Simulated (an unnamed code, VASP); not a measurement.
**One calculation of MoS2, two programs**

```
Mo S
1.0
     1.54922    0.89444    5.99833
    -1.54922    0.89444    5.99833
     0.00000   -1.78888    5.99833
Mo S
1 2
Direct
  0.00000 0.00000 0.00000
  0.74840 0.74840 0.74840
  0.58490 0.58490 0.58490
```

Change from the starting cell: volume scaled by 0.94.

Alike in both runs: task single point; functional PBE; k mesh 13 × 13 × 13; occupations fermi-dirac, width 0.05 eV; no spin polarisation.

|  | VASP | unnamed code |
| --- | --- | --- |
| version | VASP 6.6.1 | unnamed code |
| potentials or method | VASP PAW PBE potentials, release 64 (Mo_sv, S), cutoff 520 eV | all-electron LAPW, scalar-relativistic |

```csv
,VASP,unnamed code,unnamed code less VASP
pressure (GPa),21.5,21.7,+0.25
"traceless stress, the component that is largest in VASP (GPa)",5.59,5.65,+0.058
rms of the force components (eV/Å),1.194,1.207,+0.0130
```

Atom by atom the forces differ by 0.013 eV/Å (rms over components). The unnamed code ran all-electron here, and VASP with PAW potentials.

Cost of the runs:

|  | VASP | unnamed code |
| --- | --- | --- |
| wall time | not given | 148 s |
| run on | 1 core | 1 thread |
| processor | AMD EPYC 9R45 (Zen 5) | Intel Xeon Platinum 8488C (Sapphire Rapids) |
| launch command | `mpirun -np 1 vasp_std > vasp.out` | `dft run input.yaml --threads 1 --pin off --max-ram 4096MiB --backend cpu --events-out ev --progress --plain --runs-dir out` |

Each run was timed once on a host shared with other jobs, which can slow it. A run may also have computed things that aren't shown. The unnamed code was a development build.
